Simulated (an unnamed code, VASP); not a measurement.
## Two plane-wave programs on BN

```
CELL_PARAMETERS angstrom
2.50768 0.00000 0.00000
-1.25384 2.17172 0.00000
0.00000 0.00000 6.08890
ATOMIC_POSITIONS crystal
B 0.33333 0.66667 0.25000
B 0.66667 0.33333 0.75000
N 0.33333 0.66667 0.75000
N 0.66667 0.33333 0.25000
```

Alike in both runs: task single point; functional LDA; k mesh 12 × 12 × 4; occupations gaussian, width 0.05 eV; no spin polarisation.

```csv
,VASP,unnamed code
version,VASP 6.6.1,unnamed code
potentials or method,"VASP PAW LDA potentials, release 64 (B, N), cutoff 520 eV","scalar-relativistic, plane waves, PAW"
valence electrons in the cell,16,16
```

|  | VASP | unnamed code | unnamed code less VASP |
| --- | --- | --- | --- |
| gap on the k mesh at the Fermi level (eV) | 3.90 | 3.91 | +0.011 |
| least direct gap on the mesh (eV) | 4.20 | 4.21 | +0.011 |
| pressure (GPa) | -4.4 | -5.0 | -0.65 |
| traceless stress, the component that is largest in VASP (GPa) | 6.75 | 7.57 | +0.813 |

LDA's correlation is that of Perdew and Zunger in VASP and of Perdew and Wang (1992) in the unnamed code.

Cost of the runs:

- unnamed code: 1.1 s of wall time on 1 thread of an Intel Xeon 6975P-C (Granite Rapids), started by `dft run input.yaml --threads 1 --pin off --max-ram 2048MiB --backend cpu --events-out ev --progress --plain --runs-dir out`.

Each run was timed once on a host shared with other jobs, which can slow it. A time includes anything else that the run computed. The unnamed code was a development build.
